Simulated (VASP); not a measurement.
# Pb (Fm-3m) in VASP: relaxation of cell and atoms with r2SCAN

Aim: the relaxation of cell and atoms of Pb with r2SCAN.

Program: VASP 6.6.1. These are calculated values, not measurements. Logs are shortened: lines on timing, memory, paths and dates and some standing lists are left out, and cuts for length are marked.

## Step 1: The cell of the first run

It takes space group Fm-3m (No. 225, cubic). Conventional cell: a = 4.994 Å, b = 4.994 Å, c = 4.994 Å, α = 90.00°, β = 90.00°, γ = 90.00°. Pb (site symmetry m-3m) has 12 Pb at 3.53 Å within 4.6 Å.

## Step 2: Relaxation of cell and atoms, r2SCAN, target pressure 1 GPa, at which the enthalpy is minimised

File POSCAR:

```
Pb
1.0
    0.0000000000      2.4968883409      2.4968883409
    2.4968883409      0.0000000000      2.4968883409
    2.4968883409      2.4968883409      0.0000000000
Pb
1
Direct
    0.0000000000      0.0000000000      0.0000000000
```

File INCAR.step1:

```
SYSTEM = Pb
PREC = Accurate
ENCUT = 600
ISMEAR = -1
SIGMA = 0.05
LREAL = .FALSE.
LASPH = .TRUE.
NELM = 100
GGA = PE
ALGO = Normal
EDIFF = 1E-4
LWAVE = .TRUE.
LCHARG = .FALSE.
```

File INCAR.step2:

```
SYSTEM = Pb
PREC = Accurate
ENCUT = 600
EDIFF = 1E-6
ISMEAR = -1
SIGMA = 0.05
LREAL = .FALSE.
LASPH = .TRUE.
NELM = 100
ALGO = Normal
ISIF = 3
LWAVE = .FALSE.
LCHARG = .FALSE.
METAGGA = R2SCAN
LMIXTAU = .TRUE.
IBRION = 2
NSW = 100
EDIFFG = -0.002
PSTRESS = 10.0
ISTART = 1
```

File KPOINTS:

```
regular mesh
0
G
  20 20 20
  0 0 0
```

Potentials or basis: VASP PAW PBE potentials, release 64 (Pb_d).

Started as:

```sh
$ cat potpaw_PBE.64/Pb_d/POTCAR > POTCAR
$ cp INCAR.step1 INCAR
$ mpirun -np 1 vasp_std > vasp.out
$ cp INCAR.step2 INCAR
$ mpirun -np 1 vasp_std > vasp.out
```

OUTCAR:

```text
SYSTEM = Pb
   PREC = Accurate
   ENCUT = 600
   EDIFF = 1E-6
   ISMEAR = -1
   LREAL = .FALSE.
   LASPH = .TRUE.
   NELM = 100
   ISIF = 3
   METAGGA = R2SCAN
   IBRION = 2
   NSW = 100
   EDIFFG = -0.002
   PSTRESS = 10.0
   ISTART = 1

 ion  position               nearest neighbor table
   1  0.000  0.000  0.000-

  LATTYP: Found a face centered cubic cell.
 ALAT       =     4.9937766818

  Lattice vectors:

 A1 = (   0.0000000000,   2.4968883409,   2.4968883409)
 A2 = (   2.4968883409,   0.0000000000,   2.4968883409)
 A3 = (   2.4968883409,   2.4968883409,   0.0000000000)

Analysis of symmetry for initial positions (statically):
=====================================================================
 Subroutine PRICEL returns:
 Original cell was already a primitive cell.

 Routine SETGRP: Setting up the symmetry group for a
 face centered cubic supercell.

 Subroutine GETGRP returns: Found 48 space group operations
 (whereof 48 operations were pure point group operations)
 out of a pool of 48 trial point group operations.

The static configuration has the point symmetry O_h .

Analysis of symmetry for dynamics (positions and initial velocities):
=====================================================================
 Subroutine PRICEL returns:
 Original cell was already a primitive cell.

 Routine SETGRP: Setting up the symmetry group for a
 face centered cubic supercell.

 Subroutine GETGRP returns: Found 48 space group operations
 (whereof 48 operations were pure point group operations)
 out of a pool of 48 trial point group operations.

The dynamic configuration has the point symmetry O_h .

 Subroutine INISYM returns: Found 48 space group operations
 (whereof 48 operations are pure point group operations),
 and found     1 'primitive' translations

----------------------------------------------------------------------------------------

                                     Primitive cell

  volume of cell :      31.1335

  direct lattice vectors                    reciprocal lattice vectors
     0.000000000  2.496888341  2.496888341    -0.200249243  0.200249243  0.200249243
     2.496888341  0.000000000  2.496888341     0.200249243 -0.200249243  0.200249243
     2.496888341  2.496888341  0.000000000     0.200249243  0.200249243 -0.200249243

  length of vectors
     3.531133355  3.531133355  3.531133355     0.346841863  0.346841863  0.346841863

  position of ions in fractional coordinates (direct lattice)
     0.000000000  0.000000000  0.000000000

  ion indices of the primitive-cell ions
   primitive index   ion index
                 1           1

----------------------------------------------------------------------------------------

 KPOINTS: regular mesh

Automatic generation of k-mesh.
 Grid dimensions read from file:
 generate k-points for:   20   20   20

 Generating k-lattice:

  Cartesian coordinates                     Fractional coordinates (reciprocal lattice)
    -0.010012462  0.010012462  0.010012462     0.050000000  0.000000000  0.000000000
     0.010012462 -0.010012462  0.010012462     0.000000000  0.050000000  0.000000000
     0.010012462  0.010012462 -0.010012462     0.000000000  0.000000000  0.050000000

  Length of vectors
     0.017342093  0.017342093  0.017342093

  Shift w.r.t. Gamma in fractional coordinates (k-lattice)
     0.000000000  0.000000000  0.000000000

 Subroutine IBZKPT returns following result:
 ===========================================

 Found    256 irreducible k-points:

 Following reciprocal coordinates:
            Coordinates               Weight
  0.000000  0.000000  0.000000      1.000000
  0.050000  0.000000  0.000000      8.000000
  0.100000  0.000000  0.000000      8.000000
  0.150000  0.000000  0.000000      8.000000
  0.200000  0.000000  0.000000      8.000000
  0.250000  0.000000  0.000000      8.000000
[... 16 lines left out ...]
 -0.400000  0.050000  0.000000     24.000000
 -0.350000  0.050000  0.000000     24.000000
 [... further k-points ...]
   k-points           NKPTS =    256   k-points in BZ     NKDIM =    256   number of bands    NBANDS=     11
   number of dos      NEDOS =    301   number of ions     NIONS =      1
   total plane-waves  NPLWV =  21952
   dimension x,y,z NGX =    28 NGY =   28 NGZ =   28
   dimension x,y,z NGXF=    56 NGYF=   56 NGZF=   56
   ions per type =               1
   NGX,Y,Z   is equivalent  to a cutoff of  13.18, 13.18, 13.18 a.u.
   NGXF,Y,Z  is equivalent  to a cutoff of  26.36, 26.36, 26.36 a.u.
 SYSTEM =  Pb
   PREC   = accura    normal or accurate (medium, high low for compatibility)
   ISTART =      1    job   : 0-new  1-cont  2-samecut
   ICHARG =      0    charge: 1-file 2-atom 10-const
   ISPIN  =      1    spin polarized calculation?
   LNONCOLLINEAR =      F non collinear calculations
   LSORBIT =      F    spin-orbit coupling
   LASPH  =      T    aspherical Exc in radial PAW
   ENCUT  =  600.0 eV  44.10 Ry    6.64 a.u.   7.05  7.05  7.05*2*pi/ulx,y,z
   NELM   =    100;   NELMIN=  2; NELMDL=  0     # of ELM steps
   EDIFF  = 0.1E-05   stopping-criterion for ELM
   LREAL  =      F    real-space projection
   EDIFFG = -.2E-02   stopping-criterion for IOM
   NSW    =    100    number of steps for IOM
   IBRION =      2    ionic relax: 0-MD 1-quasi-New 2-CG
   NFREE  =      1    steps in history (QN), initial steepest desc. (CG)
   ISIF   =      3    stress and relaxation
   ISYM   =      2    0-nonsym 1-usesym 2-fastsym
   POTIM  = 0.5000    time-step for ionic-motion
   TEBEG  =    0.0;   TEEND  =   0.0 temperature during run
   PSTRESS=   10.0 pullay stress
   NELECT =      14.0000    total number of electrons
   NUPDOWN=      -1.0000    fix difference up-down
   EMIN   =  10.00;   EMAX   =-10.00  energy-range for DOS
   EFERMI =   0.00;   METHOD = LEGACY
   ISMEAR =    -1;   SIGMA  =   0.05  broadening in eV -4-tet -1-fermi 0-gaus
   EFERMI_NEDOS =   21; number of points for ismear=-14 and -15
   IALGO  =     38    algorithm
   IMIX   =      4    mixing-type and parameters
     AMIX     =   0.40;   BMIX     =  1.00
     AMIX_MAG =   1.60;   BMIX_MAG =  1.00
  volume/ion in A,a.u.               =      31.13       210.10
  Fermi-wavevector in a.u.,A,eV,Ry     =   1.254224  2.370139 21.403018  1.573077
  Thomas-Fermi vector in A             =   2.388039
   LORBIT       =      0    0 simple, 1 ext, 2 COOP (PROOUT), +10 PAW based schemes
   METAGGA = R2SCAN    functional components
   LHFCALC =     F    Hartree Fock is set to
   AEXX    =    0.0000 exact exchange contribution
   IVDW    =     0    specifies the selected vdW correction
   LEPSILON=     F    determine dielectric tensor
   LRPA    =     F    only Hartree local field effects (RPA)
 conjugate gradient relaxation of ions
 non-spin polarized calculation
  energy-cutoff  :      600.00
  volume of cell :       31.13
 maximum number of plane-waves:      1056
   NGX = 15   NGY = 15   NGZ = 15

--------------------------------------- Ionic step        1  -------------------------------------------

 number of electron      14.0000001 magnetization

 Free energy of the ion-electron system (eV)
  ---------------------------------------------------
  ext. energy  EPLUGINS =         0.00000000
  ---------------------------------------------------
  free energy    TOTEN  =       -56.28248593 eV

  energy without entropy =      -56.27793953  energy(sigma->0) =      -56.28021273

------------------------ aborting loop because EDIFF is reached ----------------------------------------

  FORCE on cell =-STRESS in cart. coord.  units (eV):
  Direction    XX          YY          ZZ          XY          YZ          ZX
  --------------------------------------------------------------------------------------
  -------------------------------------------------------------------------------------
  Total        0.0088182      0.0088182      0.0088182     -0.0000000     -0.0000000     -0.0000000
  in kB        0.4537983      0.4537983      0.4537983     -0.0000000     -0.0000000     -0.0000000
  external PRESSURE =      -9.5462017 kB  Pullay stress =      10.0000000 kB

 VOLUME and BASIS-vectors are now :
 -----------------------------------------------------------------------------
  energy-cutoff  :      600.00
  volume of cell :       31.13
      direct lattice vectors                 reciprocal lattice vectors
     0.000000000  2.496888341  2.496888341    -0.200249243  0.200249243  0.200249243
     2.496888341  0.000000000  2.496888341     0.200249243 -0.200249243  0.200249243
     2.496888341  2.496888341  0.000000000     0.200249243  0.200249243 -0.200249243
[... 44 lines left out ...]
  FREE ENERGIE OF THE ION-ELECTRON SYSTEM (eV)
  ---------------------------------------------------
  free  energy   TOTEN  =       -56.2790306129 eV

  energy  without entropy=      -56.2747492501  energy(sigma->0) =      -56.27688993

  enthalpy is  TOTEN    =       -56.0898813385 eV   P V=        0.1891492744

--------------------------------------- Ionic step        3  -------------------------------------------

 number of electron      14.0000000 magnetization

 Free energy of the ion-electron system (eV)
  ---------------------------------------------------
  ext. energy  EPLUGINS =         0.00000000
  ---------------------------------------------------
  free energy    TOTEN  =       -56.28047780 eV

  energy without entropy =      -56.27612004  energy(sigma->0) =      -56.27829892

 E-fermi :   7.2129     XC(G=0): -10.8936

 val. band max:        7.2028883512   @ k =  -0.4500   0.3500   0.0500
 cond. band min:       7.2251301897   @ k =  -0.3000   0.3000   0.1000
 fundamental gap:      0.0222418385
 Fermi energy:         7.2128988213

 k-point     1 :       0.0000    0.0000    0.0000
  band No.  band energies     occupation
      1     -10.5631      2.00000
      2     -10.5631      2.00000
      3     -10.5631      2.00000
      4     -10.4181      2.00000
      5     -10.4181      2.00000
      6      -5.0995      2.00000
      7      14.8435      0.00000
      8      14.8435      0.00000
      9      14.8435      0.00000
     10      17.5667      0.00000
     11      19.3777      0.00000

 k-point     2 :       0.0500    0.0000    0.0000
  band No.  band energies     occupation
      1     -10.5632      2.00000
      2     -10.5592      2.00000
      3     -10.5592      2.00000
      4     -10.4185      2.00000
      5     -10.4185      2.00000
      6      -5.0493      2.00000
      7      14.1982      0.00000
      8      14.7783      0.00000
      9      14.7783      0.00000
     10      17.4044      0.00000
     11      19.6672      0.00000
[... 295 lines left out ...]
 k-point    24 :      -0.3500    0.0500    0.0000
  band No.  band energies     occupation
      1     -10.5827      2.00000
      2     -10.5405      2.00000
      3     -10.5367      2.00000
      4     -10.3263      2.00000
      5     -10.3053      2.00000
      6      -2.4598      2.00000
      7       4.7934      2.00000
      8      12.3977      0.00000
      9      13.3998      0.00000
     10      16.9477      0.00000
     11      17.8183      0.00000

 [... further k-points ...]
[... 5 lines left out ...]
  --------------------------------------------------------------------------------------
  -------------------------------------------------------------------------------------
  Total        0.1888837      0.1888837      0.1888837     -0.0000000      0.0000000      0.0000000
  in kB        9.9204879      9.9204879      9.9204879     -0.0000000      0.0000000      0.0000000
  external PRESSURE =      -0.0795121 kB  Pullay stress =      10.0000000 kB

 VOLUME and BASIS-vectors are now :
 -----------------------------------------------------------------------------
  energy-cutoff  :      600.00
  volume of cell :       30.51
      direct lattice vectors                 reciprocal lattice vectors
    -0.000000000  2.479975194  2.479975194    -0.201614920  0.201614920  0.201614920
     2.479975194 -0.000000000  2.479975194     0.201614920 -0.201614920  0.201614920
     2.479975194  2.479975194  0.000000000     0.201614920  0.201614920 -0.201614920

 POSITION                                       TOTAL-FORCE (eV/Angst)
 -----------------------------------------------------------------------------------
      0.00000      0.00000      0.00000         0.000000      0.000000      0.000000
 -----------------------------------------------------------------------------------
    total drift:                               -0.000000     -0.000000     -0.000000

  FREE ENERGIE OF THE ION-ELECTRON SYSTEM (eV)
  ---------------------------------------------------
  free  energy   TOTEN  =       -56.2804778036 eV

  energy  without entropy=      -56.2761200391  energy(sigma->0) =      -56.27829892

  enthalpy is  TOTEN    =       -56.0900802237 eV   P V=        0.1903975799

 reached required accuracy - stopping structural energy minimisation
```

Wall time 6.5 min (1 thread of Intel Xeon 6975P-C (Granite Rapids), shared host); peak memory 0.25 GiB.

Results:

```yaml
Free_energy: -56.2805 eV
Relaxed_volume: 30.51 Å³/atom
Relaxed_cell: a = 3.507 Å, b = 3.507 Å, c = 3.507 Å, α = 60.00°, β = 60.00°, γ = 60.00°
Space_group_after_relaxing_to_0.1_Å: Fm-3m (No. 225)
Energy_change_on_relaxing_the_run_minimises_the_enthalpy: +2.0 meV/atom
Ionic_steps: 3
Pressure_after_relaxing: 1.0 GPa
Band_gap_on_the_k_mesh: zero (bands 7 and 8 overlap by 9.37 eV)
```

The path:
```tsv
step	energy change (eV)	largest force (eV/Å)	pressure (GPa)	volume (Å³)
1	0.0000	0.0000	0.05	31.13
2	0.0035	0.0000	1.34	30.31
3	0.0020	0.0000	0.99	30.51
```

Final structure:
```yaml
crystal:
  lattice:
    - [0.00000, 2.47998, 2.47998]
    - [2.47998, 0.00000, 2.47998]
    - [2.47998, 2.47998, 0.00000]
  atoms:
    - { symbol: Pb, position: [0.00000, 0.00000, 0.00000] }
```

Caveat: the cell is relaxed towards a set pressure, so the run minimises the enthalpy, not the energy; the PAW data sets were made with another functional, which shifts forces and pressure a little; spin-orbit coupling is left out, which moves the levels of the heavy elements.

The gap in the log of VASP goes by the Fermi energy; the results here count the filled bands.